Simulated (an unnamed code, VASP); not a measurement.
# ZrC in VASP and in the unnamed code

```
Zr C
1.0
     0.00000    2.36500    2.36500
     2.36500    0.00000    2.36500
     2.36500    2.36500    0.00000
Zr C
1 1
Direct
  0.50000 0.50000 0.50000
  0.00000 0.00000 0.00000
```

Alike in both runs: task relaxation of cell and atoms; functional PBEsol; k mesh 11 × 11 × 11; occupations fermi-dirac, width 0.1 eV; no spin polarisation.

```csv
,VASP,unnamed code
version,VASP 6.6.1,unnamed code
potentials or method,"VASP PAW PBE potentials, release 64 (Zr_sv, C)",PAW plane waves
plane-wave cutoff (eV),600,420
valence electrons in the cell,16,16
```

The unnamed code gave:

* gap on the k mesh at the Fermi level, each at its own relaxed structure (eV): none
* relaxed volume (Å³/atom): 12.73
* relaxed length of the cell vector where the two differ most in proportion (Å): 3.302

Problem. Estimate VASP's values.

Solution. gap on the k mesh at the Fermi level, each at its own relaxed structure (eV): none; relaxed volume (Å³/atom): 12.74; relaxed length of the cell vector where the two differ most in proportion (Å): 3.303.

VASP's potentials were made for PBE, not for PBEsol, and the unnamed code warns of the same on its side. A gap of «none» marks a metal or a gap that the smearing closes.

Cost of the runs:

|  | VASP | unnamed code |
| --- | --- | --- |
| wall time | not given | 3.8 s |
| run on | 1 core | 2 threads |
| processor | Intel Xeon 6975P-C (Granite Rapids) | Intel Xeon Platinum 8488C (Sapphire Rapids) |
| launch command | `mpirun -np 1 vasp_std > vasp.out` | `dft run input.yaml --threads 2 --pin off --max-ram 5632MiB --backend cpu --events-out ev --progress --plain --runs-dir out` |

Each time is that of a single run on a host shared with other jobs, which can slow it. The unnamed code's time covers its whole relaxation, of 5 steps. The unnamed code was a development build. These times show the scale of the cost.
